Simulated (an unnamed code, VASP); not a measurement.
## Two plane-wave programs on As

```
As
1.0
     1.79419    1.03588    5.07465
    -1.79419    1.03588    5.07465
     0.00000   -2.07175    5.07465
As
2
Direct
  0.21150 0.21150 0.21150
  0.78850 0.78850 0.78850
```

Alike in both runs: functional r2SCAN; k mesh 12 × 12 × 12; occupations gaussian, width 0.02 eV; no spin polarisation.

The unnamed code relaxed the structure, and its values are those at the end. VASP's run is a single point on that final structure, the one shown.

```csv
,VASP,unnamed code
version,VASP 6.6.1,unnamed code
potentials or method,"VASP PAW PBE potentials, release 64 (As_d)","scalar-relativistic, plane waves, PAW"
plane-wave cutoff (eV),560,500
valence electrons in the cell,30,30
```

VASP gave:

```
gap on the k mesh at the Fermi level (eV) : 0.57
least direct gap on the mesh (eV)         : 1.19
pressure (GPa)                            : 0.1
rms of the force components (eV/Å)        : 0.025
```

Problem. Estimate the unnamed code's values.

Solution. gap on the k mesh at the Fermi level (eV): 0.59; least direct gap on the mesh (eV): 1.24; pressure (GPa): 0.0; rms of the force components (eV/Å): 0.001.

VASP's potentials were made for PBE, not for r2SCAN.
